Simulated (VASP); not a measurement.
# SnSe (Pnma) in VASP: single point with r2SCAN

Aim: the single point of SnSe with r2SCAN.

Everything below comes from runs of VASP 6.6.1. Logs are shortened: lines on timing, memory, paths and dates and some standing lists are left out, and cuts for length are marked.

## (1) The cell of the first run

Symmetry: Pnma, No. 62, orthorhombic system. Conventional cell: a = 11.997 Å, b = 4.134 Å, c = 4.836 Å, α = 90.00°, β = 90.00°, γ = 90.00°. Sn (site symmetry m) has 6 Se at 2.76 to 3.73 Å and 2 Sn at 3.86 Å within 3.9 Å. Within 3.8 Å of Se (site symmetry m) lie 6 Sn at 2.76 to 3.73 Å.

## (2) Single point, r2SCAN (29.98 Å³/atom)

File POSCAR:

```
SnSe
1.0
   11.9969331196      0.0000000000      0.0000000000
    0.0000000000      4.1337732477      0.0000000000
    0.0000000000      0.0000000000      4.8359311060
Sn Se
4 4
Direct
    0.1247406344      0.2500000000      0.1322403718
    0.3752593656      0.7500000000      0.6322403718
    0.6247406344      0.2500000000      0.3677596282
    0.8752593656      0.7500000000      0.8677596282
    0.3495043006      0.2500000000      0.0097129847
    0.1504956994      0.7500000000      0.5097129847
    0.8495043006      0.2500000000      0.4902870153
    0.6504956994      0.7500000000      0.9902870153
```

File INCAR.step1:

```
  PREC = Accurate
  ENCUT = 520
  ISMEAR = 0
  SIGMA = 0.02
  LREAL = False
  LASPH = True
  NELM = 60
  NBANDS = 50
  GGA = PE
  ALGO = Normal
  EDIFF = 1E-4
  LWAVE = True
  LCHARG = False
```

File INCAR.step2:

```
  PREC = Accurate
  ENCUT = 520
  EDIFF = 1E-6
  ISMEAR = 0
  SIGMA = 0.02
  LREAL = False
  LASPH = True
  NELM = 60
  ALGO = Normal
  ISIF = 2
  LWAVE = False
  LCHARG = False
  METAGGA = R2SCAN
  LMIXTAU = True
  NBANDS = 50
  ISTART = 1
```

File KPOINTS:

```
regular mesh
0
Gamma
  4 6 6
```

Potentials or basis: VASP PAW PBE potentials, release 64 (Sn_d, Se).

Launch:

```bash
$ cat potpaw_PBE.64/Sn_d/POTCAR potpaw_PBE.64/Se/POTCAR > POTCAR
$ cp INCAR.step1 INCAR
$ mpirun -np 1 vasp_std > vasp.out
$ cp INCAR.step2 INCAR
$ mpirun -np 1 vasp_std > vasp.out
```

OUTCAR:

```text
PREC = Accurate
   ENCUT = 520
   EDIFF = 1E-6
   ISMEAR = 0
   LREAL = False
   LASPH = True
   NELM = 60
   ISIF = 2
   METAGGA = R2SCAN
   ISTART = 1

 ion  position               nearest neighbor table
   1  0.125  0.250  0.132-   5 2.76   6 2.77   6 2.77
   2  0.375  0.750  0.632-   6 2.76   5 2.77   5 2.77
   3  0.625  0.250  0.368-   7 2.76   8 2.77   8 2.77
   4  0.875  0.750  0.868-   8 2.76   7 2.77   7 2.77
   5  0.350  0.250  0.010-   1 2.76   2 2.77   2 2.77
   6  0.150  0.750  0.510-   2 2.76   1 2.77   1 2.77
   7  0.850  0.250  0.490-   3 2.76   4 2.77   4 2.77
   8  0.650  0.750  0.990-   4 2.76   3 2.77   3 2.77

  LATTYP: Found a simple orthorhombic cell.
 ALAT       =     4.1337732477
 B/A-ratio  =     1.1698588230
 C/A-ratio  =     2.9021749382

  Lattice vectors:

 A1 = (   0.0000000000,   4.1337732477,   0.0000000000)
 A2 = (   0.0000000000,   0.0000000000,   4.8359311060)
 A3 = (  11.9969331196,   0.0000000000,   0.0000000000)

Analysis of symmetry for initial positions (statically):
=====================================================================
 Subroutine PRICEL returns:
 Original cell was already a primitive cell.

 Routine SETGRP: Setting up the symmetry group for a
 simple orthorhombic supercell.

 Subroutine GETGRP returns: Found  8 space group operations
 (whereof  2 operations were pure point group operations)
 out of a pool of  8 trial point group operations.

The static configuration has the point symmetry S_2 .
 The point group associated with its full space group is D_2h.

Analysis of symmetry for dynamics (positions and initial velocities):
=====================================================================
 Subroutine PRICEL returns:
 Original cell was already a primitive cell.

 Routine SETGRP: Setting up the symmetry group for a
 simple orthorhombic supercell.

 Subroutine GETGRP returns: Found  8 space group operations
 (whereof  2 operations were pure point group operations)
 out of a pool of  8 trial point group operations.

The dynamic configuration has the point symmetry S_2 .
 The point group associated with its full space group is D_2h.

 Subroutine INISYM returns: Found  8 space group operations
 (whereof  2 operations are pure point group operations),
 and found     1 'primitive' translations

----------------------------------------------------------------------------------------

                                     Primitive cell

  volume of cell :     239.8264

  direct lattice vectors                    reciprocal lattice vectors
    11.996933120  0.000000000  0.000000000     0.083354637  0.000000000  0.000000000
     0.000000000  4.133773248  0.000000000     0.000000000  0.241909737  0.000000000
     0.000000000  0.000000000  4.835931106     0.000000000  0.000000000  0.206785411

  length of vectors
    11.996933120  4.133773248  4.835931106     0.083354637  0.241909737  0.206785411

  position of ions in fractional coordinates (direct lattice)
     0.124740634  0.250000000  0.132240372
     0.375259366  0.750000000  0.632240372
     0.624740634  0.250000000  0.367759628
     0.875259366  0.750000000  0.867759628
     0.349504301  0.250000000  0.009712985
     0.150495699  0.750000000  0.509712985
     0.849504301  0.250000000  0.490287015
     0.650495699  0.750000000  0.990287015

  ion indices of the primitive-cell ions
   primitive index   ion index
                 1           1
                 2           2
                 3           3
                 4           4
                 5           5
                 6           6
                 7           7
                 8           8

----------------------------------------------------------------------------------------

 KPOINTS: regular mesh

Automatic generation of k-mesh.
 Grid dimensions read from file:
 generate k-points for:    4    6    6

 Generating k-lattice:

  Cartesian coordinates                     Fractional coordinates (reciprocal lattice)
     0.020838659  0.000000000  0.000000000     0.250000000  0.000000000  0.000000000
     0.000000000  0.040318290  0.000000000     0.000000000  0.166666667  0.000000000
     0.000000000  0.000000000  0.034464235     0.000000000  0.000000000  0.166666667

  Length of vectors
     0.020838659  0.040318290  0.034464235

  Shift w.r.t. Gamma in fractional coordinates (k-lattice)
     0.000000000  0.000000000  0.000000000

 Subroutine IBZKPT returns following result:
 ===========================================

 Found     48 irreducible k-points:

 Following reciprocal coordinates:
            Coordinates               Weight
  0.000000  0.000000  0.000000      1.000000
  0.250000  0.000000  0.000000      2.000000
  0.500000  0.000000  0.000000      1.000000
  0.000000  0.166667  0.000000      2.000000
  0.250000  0.166667  0.000000      4.000000
  0.500000  0.166667  0.000000      2.000000
[... 16 lines left out ...]
  0.250000  0.500000  0.166667      4.000000
  0.500000  0.500000  0.166667      2.000000
 [... further k-points ...]
   k-points           NKPTS =     48   k-points in BZ     NKDIM =     48   number of bands    NBANDS=     50
   number of dos      NEDOS =    301   number of ions     NIONS =      8
   total plane-waves  NPLWV = 103680
   dimension x,y,z NGX =    90 NGY =   32 NGZ =   36
   dimension x,y,z NGXF=   180 NGYF=   64 NGZF=   72
   ions per type =               4   4
   NGX,Y,Z   is equivalent  to a cutoff of  12.47, 12.87, 12.38 a.u.
   NGXF,Y,Z  is equivalent  to a cutoff of  24.94, 25.74, 24.75 a.u.
 SYSTEM =  unknown system
   PREC   = accura    normal or accurate (medium, high low for compatibility)
   ISTART =      1    job   : 0-new  1-cont  2-samecut
   ICHARG =      0    charge: 1-file 2-atom 10-const
   ISPIN  =      1    spin polarized calculation?
   LNONCOLLINEAR =      F non collinear calculations
   LSORBIT =      F    spin-orbit coupling
   LASPH  =      T    aspherical Exc in radial PAW
   ENCUT  =  520.0 eV  38.22 Ry    6.18 a.u.  22.31  7.69  8.99*2*pi/ulx,y,z
   NELM   =     60;   NELMIN=  2; NELMDL=  0     # of ELM steps
   EDIFF  = 0.1E-05   stopping-criterion for ELM
   LREAL  =      F    real-space projection
   EDIFFG = 0.1E-04   stopping-criterion for IOM
   NSW    =      0    number of steps for IOM
   IBRION =     -1    ionic relax: 0-MD 1-quasi-New 2-CG
   NFREE  =      0    steps in history (QN), initial steepest desc. (CG)
   ISIF   =      2    stress and relaxation
   ISYM   =      2    0-nonsym 1-usesym 2-fastsym
   POTIM  = 0.5000    time-step for ionic-motion
   TEBEG  =    0.0;   TEEND  =   0.0 temperature during run
   PSTRESS=    0.0 pullay stress
   NELECT =      80.0000    total number of electrons
   NUPDOWN=      -1.0000    fix difference up-down
   EMIN   =  10.00;   EMAX   =-10.00  energy-range for DOS
   EFERMI =   0.00;   METHOD = LEGACY
   ISMEAR =     0;   SIGMA  =   0.02  broadening in eV -4-tet -1-fermi 0-gaus
   EFERMI_NEDOS =   21; number of points for ismear=-14 and -15
   IALGO  =     38    algorithm
   IMIX   =      4    mixing-type and parameters
     AMIX     =   0.40;   BMIX     =  1.00
     AMIX_MAG =   1.60;   BMIX_MAG =  1.00
  volume/ion in A,a.u.               =      29.98       202.30
  Fermi-wavevector in a.u.,A,eV,Ry     =   1.135375  2.145547 17.538936  1.289075
  Thomas-Fermi vector in A             =   2.272079
   LORBIT       =      0    0 simple, 1 ext, 2 COOP (PROOUT), +10 PAW based schemes
   METAGGA = R2SCAN    functional components
   LHFCALC =     F    Hartree Fock is set to
   AEXX    =    0.0000 exact exchange contribution
   IVDW    =     0    specifies the selected vdW correction
   LEPSILON=     F    determine dielectric tensor
   LRPA    =     F    only Hartree local field effects (RPA)
 non-spin polarized calculation
 Gauss-broadening in eV      SIGMA  =   0.02
  energy-cutoff  :      520.00
  volume of cell :      239.83
 maximum number of plane-waves:      6510
 NGX is ok and might be reduce to    90

 number of electron      79.9999944 magnetization

 Free energy of the ion-electron system (eV)
  ---------------------------------------------------
  ext. energy  EPLUGINS =         0.00000000
  ---------------------------------------------------
  free energy    TOTEN  =      -159.80275058 eV

  energy without entropy =     -159.80275058  energy(sigma->0) =     -159.80275058

 E-fermi :   4.0972     XC(G=0):  -9.6266

 val. band max:        3.9408128531   @ k =   0.0000   0.0000   0.3333
 cond. band min:       5.1576677558   @ k =   0.0000   0.3333   0.0000
 fundamental gap:      1.2168549027
 Fermi energy:         4.0972096901

 k-point     1 :       0.0000    0.0000    0.0000
  band No.  band energies     occupation
      1     -17.8285      2.00000
      2     -17.8219      2.00000
      3     -17.8118      2.00000
      4     -17.8098      2.00000
      5     -17.8081      2.00000
      6     -17.8079      2.00000
[... 42 lines left out ...]
     49       9.1252      0.00000
     50       9.2747      0.00000

 k-point     2 :       0.2500    0.0000    0.0000
  band No.  band energies     occupation
      1     -17.8277      2.00000
      2     -17.8232      2.00000
      3     -17.8110      2.00000
      4     -17.8096      2.00000
      5     -17.8085      2.00000
      6     -17.8084      2.00000
[... 42 lines left out ...]
     49       9.1708      0.00000
     50       9.2807      0.00000

 k-point     3 :       0.5000    0.0000    0.0000
  band No.  band energies     occupation
      1     -17.8257      2.00000
      2     -17.8257      2.00000
      3     -17.8095      2.00000
      4     -17.8095      2.00000
      5     -17.8091      2.00000
      6     -17.8091      2.00000
[... 42 lines left out ...]
     49       8.9570      0.00000
     50       8.9570      0.00000

 k-point     4 :       0.0000    0.1667    0.0000
  band No.  band energies     occupation
      1     -17.8247      2.00000
      2     -17.8207      2.00000
      3     -17.8133      2.00000
      4     -17.8120      2.00000
      5     -17.8070      2.00000
      6     -17.8058      2.00000
[... 999 lines left out ...]
 k-point    23 :       0.2500    0.5000    0.1667
  band No.  band energies     occupation
      1     -17.8256      2.00000
      2     -17.8256      2.00000
      3     -17.8244      2.00000
      4     -17.8244      2.00000
      5     -17.7971      2.00000
      6     -17.7971      2.00000
[... 42 lines left out ...]
     49       8.2001      0.00000
     50       8.2001      0.00000

 k-point    24 :       0.5000    0.5000    0.1667
  band No.  band energies     occupation
      1     -17.8250      2.00000
      2     -17.8250      2.00000
      3     -17.8250      2.00000
      4     -17.8250      2.00000
      5     -17.7966      2.00000
      6     -17.7966      2.00000
[... 42 lines left out ...]
     49       8.1443      0.00000
     50       8.1443      0.00000

 [... further k-points ...]

------------------------ aborting loop because EDIFF is reached ----------------------------------------

  FORCE on cell =-STRESS in cart. coord.  units (eV):
  Direction    XX          YY          ZZ          XY          YZ          ZX
  --------------------------------------------------------------------------------------
  -------------------------------------------------------------------------------------
  Total       -1.4580231     -1.4939517     -1.4506913      0.0000000     -0.0000000      0.0000000
  in kB       -9.7404270     -9.9804503     -9.6914463      0.0000000     -0.0000000      0.0000000
  external PRESSURE =      -9.8041079 kB  Pullay stress =       0.0000000 kB

 VOLUME and BASIS-vectors are now :
 -----------------------------------------------------------------------------
  energy-cutoff  :      520.00
  volume of cell :      239.83
      direct lattice vectors                 reciprocal lattice vectors
    11.996933120  0.000000000  0.000000000     0.083354637  0.000000000  0.000000000
     0.000000000  4.133773248  0.000000000     0.000000000  0.241909737  0.000000000
     0.000000000  0.000000000  4.835931106     0.000000000  0.000000000  0.206785411

 POSITION                                       TOTAL-FORCE (eV/Angst)
 -----------------------------------------------------------------------------------
      1.49651      1.03344      0.63951        -0.018606      0.000000     -0.008101
      4.50196      3.10033      3.05747         0.018606     -0.000000     -0.008101
      7.49497      1.03344      1.77846        -0.018606      0.000000      0.008101
     10.50043      3.10033      4.19643         0.018606      0.000000      0.008101
      4.19298      1.03344      0.04697         0.004466     -0.000000      0.007528
      1.80549      3.10033      2.46494        -0.004466     -0.000000      0.007528
     10.19145      1.03344      2.37099         0.004466     -0.000000     -0.007528
      7.80395      3.10033      4.78896        -0.004466     -0.000000     -0.007528
 -----------------------------------------------------------------------------------
    total drift:                                0.000000     -0.000000     -0.000000

  FREE ENERGIE OF THE ION-ELECTRON SYSTEM (eV)
  ---------------------------------------------------
  free  energy   TOTEN  =      -159.8027505802 eV

  energy  without entropy=     -159.8027505802  energy(sigma->0) =     -159.80275058
```

Wall time 27 min (1 thread of Oxide Virtual Turin-like, shared host); peak memory 0.6 GiB.

Results:

```yaml
Free_energy: -159.8028 eV
Pressure: -1.0 GPa
Largest_force: 0.020 eV/Å
Band_gap_on_the_k_mesh: 1.22 eV (least direct gap 1.52 eV)
```

Forces in eV/Å, atoms in the order of the input:
```
Sn  -0.019  0.000 -0.008
Sn   0.019  0.000 -0.008
Sn  -0.019  0.000  0.008
Sn   0.019  0.000  0.008
Se   0.004  0.000  0.008
Se  -0.004  0.000  0.008
Se   0.004  0.000 -0.008
Se  -0.004  0.000 -0.008
```

Levels at points of the mesh, in eV from the valence-band top:
| k point | band 37 | band 38 | band 39 | band 40 | band 41 | band 42 | band 43 | band 44 |
| --- | --- | --- | --- | --- | --- | --- | --- | --- |
| (0.00, 0.00, 0.00) | -1.41 | -0.82 | -0.60 | -0.12 | 1.40 | 2.98 | 3.00 | 3.10 |
| (0.50, 0.00, 0.00) | -1.58 | -1.58 | -0.32 | -0.32 | 2.64 | 2.64 | 2.91 | 2.91 |
| (0.00, 0.50, 0.00) | -1.08 | -1.08 | -0.86 | -0.86 | 1.54 | 1.54 | 1.70 | 1.70 |
| (0.50, 0.50, 0.00) | -1.10 | -1.10 | -1.10 | -1.10 | 1.82 | 1.82 | 1.82 | 1.82 |
| (0.00, 0.00, 0.50) | -0.71 | -0.71 | -0.10 | -0.10 | 1.77 | 1.77 | 2.20 | 2.20 |
| (0.50, 0.00, 0.50) | -0.53 | -0.53 | -0.12 | -0.12 | 1.81 | 1.81 | 2.20 | 2.20 |
| (0.00, 0.50, 0.50) | -1.77 | -1.77 | -1.05 | -1.05 | 3.07 | 3.07 | 3.25 | 3.25 |
| (0.50, 0.50, 0.50) | -1.23 | -1.23 | -1.23 | -1.23 | 3.00 | 3.00 | 3.00 | 3.00 |

Caveat: the PAW data sets were made with another functional, which shifts forces and pressure a little; spin-orbit coupling is left out, which moves the levels of the heavy elements.
